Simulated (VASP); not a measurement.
AlRh: single point with PBE

AlRh, a sheet with vacuum:

```xyz
2
Lattice="3.3613 0.0000 0.0000 0.0000 3.3613 0.0000 0.0000 0.0000 23.8000" Properties=species:S:1:pos:R:3 pbc="T T T"
Al    0.0000    0.0000    7.0000
Rh    1.6807    1.6807    7.0000
```

The cell was generated, and may not be a known phase.

```json
{
 "Program": "VASP 6.6.1",
 "Task": "single point",
 "Functional": "PBE",
 "Potentials or basis": "VASP PAW PBE potentials, release 64 (Al, Rh_pv)",
 "Cutoff": "400 eV",
 "k mesh": "16 × 16 × 1",
 "Occupations": "gaussian, width 0.1 eV",
 "Spin": "no spin polarisation",
 "Dipole correction": "yes",
 "Further INCAR settings": "ALGO = Normal; EDIFF = 1e-06; NBANDS = 16; NELMDL = -8"
}
```

| Item | Value |
| --- | --- |
| Band gap on the k mesh | zero (bands 9 and 10 overlap by 0.24 eV) |

Levels at points of the mesh, in eV from the Fermi level:
| k point | band 6 | band 7 | band 8 | band 9 | band 10 | band 11 | band 12 | band 13 |
| --- | --- | --- | --- | --- | --- | --- | --- | --- |
| (0.00, 0.00, 0.00) | -1.75 | -0.79 | -0.61 | -0.61 | -0.19 | 4.69 | 5.08 | 5.31 |
| (0.50, 0.00, 0.00) | -2.69 | -2.15 | -0.46 | -0.44 | 0.66 | 3.90 | 4.74 | 7.22 |
| (0.50, 0.50, 0.00) | -1.54 | -0.39 | -0.30 | 0.05 | 0.05 | 3.47 | 4.28 | 4.36 |

It took 100 s on 1 thread of Intel Xeon 8481C, on a shared host, peak memory 0.37 GiB.
